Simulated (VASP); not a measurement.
# Bi (Pm-3m) in VASP: single point with LDA

Aim: the single point of Bi with LDA.

Everything below comes from runs of VASP 6.6.1. Logs are shortened: lines on timing, memory, paths and dates and some standing lists are left out, and cuts for length are marked.

**1. The cell of the first run**

Symmetry: Pm-3m, No. 221, cubic system. The conventional cell has a = 4.888 Å, b = 4.888 Å, c = 4.888 Å, α = 90.00°, β = 90.00°, γ = 90.00°.

**2. Single point, LDA**

INCAR reads:

```
PREC = Accurate
ENCUT = 500
EDIFF = 1E-6
ISMEAR = -1
SIGMA = 0.1
LREAL = False
LASPH = True
NELM = 120
ALGO = Normal
ISIF = 2
LWAVE = False
LCHARG = True
GGA = CA
LELF = True
LVHAR = True
NBANDS = 14
GGA_COMPAT = False
```

KPOINTS reads:

```
Automatic mesh
0
Gamma
  5 5 5
```

POSCAR reads:

```
Bi
1.0
    4.8884000000      0.0000000000      0.0000000000
    0.0000000000      4.8884000000      0.0000000000
    0.0000000000      0.0000000000      4.8884000000
Bi
1
Direct
    0.0000000000      0.0000000000      0.0000000000
```

Potentials or basis: VASP PAW LDA potentials, release 64 (Bi_d).

Launch:

```bash
$ cat potpaw_LDA.64/Bi_d/POTCAR > POTCAR
$ mpirun -np 1 vasp_std > vasp.out
```

OUTCAR:

```text
PREC = Accurate
   ENCUT = 500
   EDIFF = 1E-6
   ISMEAR = -1
   LREAL = False
   LASPH = True
   NELM = 120
   ISIF = 2
   GGA = CA

 ion  position               nearest neighbor table
   1  0.000  0.000  0.000-

  LATTYP: Found a simple cubic cell.
 ALAT       =     4.8884000000

  Lattice vectors:

 A1 = (   4.8884000000,   0.0000000000,   0.0000000000)
 A2 = (   0.0000000000,   4.8884000000,   0.0000000000)
 A3 = (   0.0000000000,   0.0000000000,   4.8884000000)

Analysis of symmetry for initial positions (statically):
=====================================================================
 Subroutine PRICEL returns:
 Original cell was already a primitive cell.

 Routine SETGRP: Setting up the symmetry group for a
 simple cubic supercell.

 Subroutine GETGRP returns: Found 48 space group operations
 (whereof 48 operations were pure point group operations)
 out of a pool of 48 trial point group operations.

The static configuration has the point symmetry O_h .

Analysis of symmetry for dynamics (positions and initial velocities):
=====================================================================
 Subroutine PRICEL returns:
 Original cell was already a primitive cell.

 Routine SETGRP: Setting up the symmetry group for a
 simple cubic supercell.

 Subroutine GETGRP returns: Found 48 space group operations
 (whereof 48 operations were pure point group operations)
 out of a pool of 48 trial point group operations.

The dynamic configuration has the point symmetry O_h .

 Subroutine INISYM returns: Found 48 space group operations
 (whereof 48 operations are pure point group operations),
 and found     1 'primitive' translations

----------------------------------------------------------------------------------------

                                     Primitive cell

  volume of cell :     116.8154

  direct lattice vectors                    reciprocal lattice vectors
     4.888400000  0.000000000  0.000000000     0.204565911  0.000000000  0.000000000
     0.000000000  4.888400000  0.000000000     0.000000000  0.204565911  0.000000000
     0.000000000  0.000000000  4.888400000     0.000000000  0.000000000  0.204565911

  length of vectors
     4.888400000  4.888400000  4.888400000     0.204565911  0.204565911  0.204565911

  position of ions in fractional coordinates (direct lattice)
     0.000000000  0.000000000  0.000000000

  ion indices of the primitive-cell ions
   primitive index   ion index
                 1           1

----------------------------------------------------------------------------------------

 KPOINTS: Automatic mesh

Automatic generation of k-mesh.
 Grid dimensions read from file:
 generate k-points for:    5    5    5

 Generating k-lattice:

  Cartesian coordinates                     Fractional coordinates (reciprocal lattice)
     0.040913182  0.000000000  0.000000000     0.200000000  0.000000000  0.000000000
     0.000000000  0.040913182  0.000000000     0.000000000  0.200000000  0.000000000
     0.000000000  0.000000000  0.040913182     0.000000000  0.000000000  0.200000000

  Length of vectors
     0.040913182  0.040913182  0.040913182

  Shift w.r.t. Gamma in fractional coordinates (k-lattice)
     0.000000000  0.000000000  0.000000000

 Subroutine IBZKPT returns following result:
 ===========================================

 Found     10 irreducible k-points:

 Following reciprocal coordinates:
            Coordinates               Weight
  0.000000  0.000000  0.000000      1.000000
  0.200000  0.000000  0.000000      6.000000
  0.400000  0.000000  0.000000      6.000000
  0.200000  0.200000  0.000000     12.000000
  0.400000  0.200000  0.000000     24.000000
  0.400000  0.400000  0.000000     12.000000
  0.200000  0.200000  0.200000      8.000000
  0.400000  0.200000  0.200000     24.000000
  0.400000  0.400000  0.200000     24.000000
  0.400000  0.400000  0.400000      8.000000
   k-points           NKPTS =     10   k-points in BZ     NKDIM =     10   number of bands    NBANDS=     14
   number of dos      NEDOS =    301   number of ions     NIONS =      1
   total plane-waves  NPLWV =  46656
   dimension x,y,z NGX =    36 NGY =   36 NGZ =   36
   dimension x,y,z NGXF=    72 NGYF=   72 NGZF=   72
   ions per type =               1
   NGX,Y,Z   is equivalent  to a cutoff of  12.24, 12.24, 12.24 a.u.
   NGXF,Y,Z  is equivalent  to a cutoff of  24.49, 24.49, 24.49 a.u.
 SYSTEM =  unknown system
   PREC   = accura    normal or accurate (medium, high low for compatibility)
   ISTART =      0    job   : 0-new  1-cont  2-samecut
   ICHARG =      2    charge: 1-file 2-atom 10-const
   ISPIN  =      1    spin polarized calculation?
   LNONCOLLINEAR =      F non collinear calculations
   LSORBIT =      F    spin-orbit coupling
   LASPH  =      T    aspherical Exc in radial PAW
   ENCUT  =  500.0 eV  36.75 Ry    6.06 a.u.   8.91  8.91  8.91*2*pi/ulx,y,z
   NELM   =    120;   NELMIN=  2; NELMDL= -5     # of ELM steps
   EDIFF  = 0.1E-05   stopping-criterion for ELM
   LREAL  =      F    real-space projection
   EDIFFG = 0.1E-04   stopping-criterion for IOM
   NSW    =      0    number of steps for IOM
   IBRION =     -1    ionic relax: 0-MD 1-quasi-New 2-CG
   NFREE  =      0    steps in history (QN), initial steepest desc. (CG)
   ISIF   =      2    stress and relaxation
   ISYM   =      2    0-nonsym 1-usesym 2-fastsym
   POTIM  = 0.5000    time-step for ionic-motion
   TEBEG  =    0.0;   TEEND  =   0.0 temperature during run
   PSTRESS=    0.0 pullay stress
   NELECT =      15.0000    total number of electrons
   NUPDOWN=      -1.0000    fix difference up-down
   EMIN   =  10.00;   EMAX   =-10.00  energy-range for DOS
   EFERMI =   0.00;   METHOD = LEGACY
   ISMEAR =    -1;   SIGMA  =   0.10  broadening in eV -4-tet -1-fermi 0-gaus
   EFERMI_NEDOS =   21; number of points for ismear=-14 and -15
   IALGO  =     38    algorithm
   IMIX   =      4    mixing-type and parameters
     AMIX     =   0.40;   BMIX     =  1.00
     AMIX_MAG =   1.60;   BMIX_MAG =  1.00
  volume/ion in A,a.u.               =     116.82       788.31
  Fermi-wavevector in a.u.,A,eV,Ry     =   0.825921  1.560764  9.281153  0.682146
  Thomas-Fermi vector in A             =   1.937863
   LORBIT       =      0    0 simple, 1 ext, 2 COOP (PROOUT), +10 PAW based schemes
   GGA     = CA    functional components
   LHFCALC =     F    Hartree Fock is set to
   AEXX    =    0.0000 exact exchange contribution
   IVDW    =     0    specifies the selected vdW correction
   LEPSILON=     F    determine dielectric tensor
   LRPA    =     F    only Hartree local field effects (RPA)
 non-spin polarized calculation
  energy-cutoff  :      500.00
  volume of cell :      116.82
 maximum number of plane-waves:      2986
 NGX is ok and might be reduce to    36
   NGX = 17   NGY = 17   NGZ = 17

 number of electron      14.9999995 magnetization

 Free energy of the ion-electron system (eV)
  ---------------------------------------------------
  ext. energy  EPLUGINS =         0.00000000
  ---------------------------------------------------
  free energy    TOTEN  =        -1.43598269 eV

  energy without entropy =       -1.31879050  energy(sigma->0) =       -1.37738659

 E-fermi :  -1.7207     XC(G=0):  -5.3998

 val. band max:       -1.8041077304   @ k =   0.2000   0.2000   0.2000
 cond. band min:      -1.6593391984   @ k =   0.2000   0.2000   0.0000
 fundamental gap:      0.1447685320
 Fermi energy:        -1.7207442212

 k-point     1 :       0.0000    0.0000    0.0000
  band No.  band energies     occupation
      1     -24.4603      2.00000
      2     -24.4603      2.00000
      3     -24.4603      2.00000
      4     -24.4599      2.00000
      5     -24.4599      2.00000
      6     -11.8830      2.00000
      7      -1.1631      0.00754
      8      -1.1631      0.00754
      9      -1.1631      0.00754
     10       1.2106      0.00000
     11       4.1184      0.00000
     12       4.1184      0.00000
     13       8.2386      0.00000
     14       8.2386      0.00000

 k-point     2 :       0.2000    0.0000    0.0000
  band No.  band energies     occupation
      1     -24.4605      2.00000
      2     -24.4605      2.00000
      3     -24.4603      2.00000
      4     -24.4599      2.00000
      5     -24.4590      2.00000
      6     -11.8537      2.00000
      7      -1.8294      1.49557
      8      -1.1044      0.00420
      9      -1.1044      0.00420
     10       1.8130      0.00000
     11       4.3047      0.00000
     12       4.7643      0.00000
     13       7.0848      0.00000
     14       7.1589      0.00000

 k-point     3 :       0.4000    0.0000    0.0000
  band No.  band energies     occupation
      1     -24.4608      2.00000
      2     -24.4608      2.00000
      3     -24.4603      2.00000
      4     -24.4598      2.00000
      5     -24.4575      2.00000
      6     -11.8048      2.00000
      7      -2.5460      1.99948
      8      -1.0040      0.00154
      9      -1.0040      0.00154
     10       2.6048      0.00000
     11       4.6002      0.00000
     12       4.7364      0.00000
     13       6.2337      0.00000
     14       6.2337      0.00000
[... 86 lines left out ...]
 k-point     9 :       0.4000    0.4000    0.2000
  band No.  band energies     occupation
      1     -24.4613      2.00000
      2     -24.4610      2.00000
      3     -24.4610      2.00000
      4     -24.4577      2.00000
      5     -24.4563      2.00000
      6     -11.7031      2.00000
      7      -2.2162      1.98600
      8      -2.1758      1.97910
      9      -1.3938      0.07330
     10       3.0006      0.00000
     11       4.4994      0.00000
     12       4.7658      0.00000
     13       5.6382      0.00000
     14       7.1426      0.00000

 k-point    10 :       0.4000    0.4000    0.4000
  band No.  band energies     occupation
      1     -24.4613      2.00000
      2     -24.4613      2.00000
      3     -24.4613      2.00000
      4     -24.4563      2.00000
      5     -24.4563      2.00000
      6     -11.6584      2.00000
      7      -2.0785      1.94561
      8      -2.0304      1.91352
      9      -2.0304      1.91352
     10       3.3578      0.00000
     11       3.7554      0.00000
     12       3.7554      0.00000
     13       5.7149      0.00000
     14       7.8054      0.00000

------------------------ aborting loop because EDIFF is reached ----------------------------------------

  FORCE on cell =-STRESS in cart. coord.  units (eV):
  Direction    XX          YY          ZZ          XY          YZ          ZX
  --------------------------------------------------------------------------------------
  -------------------------------------------------------------------------------------
  Total       -2.1170867     -2.1170867     -2.1170867      0.0000000      0.0000000      0.0000000
  in kB      -29.0368180    -29.0368180    -29.0368180      0.0000000      0.0000000      0.0000000
  external PRESSURE =     -29.0368180 kB  Pullay stress =       0.0000000 kB

 VOLUME and BASIS-vectors are now :
 -----------------------------------------------------------------------------
  energy-cutoff  :      500.00
  volume of cell :      116.82
      direct lattice vectors                 reciprocal lattice vectors
     4.888400000  0.000000000  0.000000000     0.204565911  0.000000000  0.000000000
     0.000000000  4.888400000  0.000000000     0.000000000  0.204565911  0.000000000
     0.000000000  0.000000000  4.888400000     0.000000000  0.000000000  0.204565911

 POSITION                                       TOTAL-FORCE (eV/Angst)
 -----------------------------------------------------------------------------------
      0.00000      0.00000      0.00000         0.000000      0.000000      0.000000
 -----------------------------------------------------------------------------------
    total drift:                                0.000000     -0.000000     -0.000000

  FREE ENERGIE OF THE ION-ELECTRON SYSTEM (eV)
  ---------------------------------------------------
  free  energy   TOTEN  =        -1.4359826865 eV

  energy  without entropy=       -1.3187905019  energy(sigma->0) =       -1.37738659
```

It took 11 s on 1 thread of Intel Xeon 6975P-C, shared host; peak memory 0.16 GiB.

Results:

- Free energy: -1.4360 eV
- Pressure: -2.9 GPa

Caveat: spin-orbit coupling is left out, which moves the levels of the heavy elements.
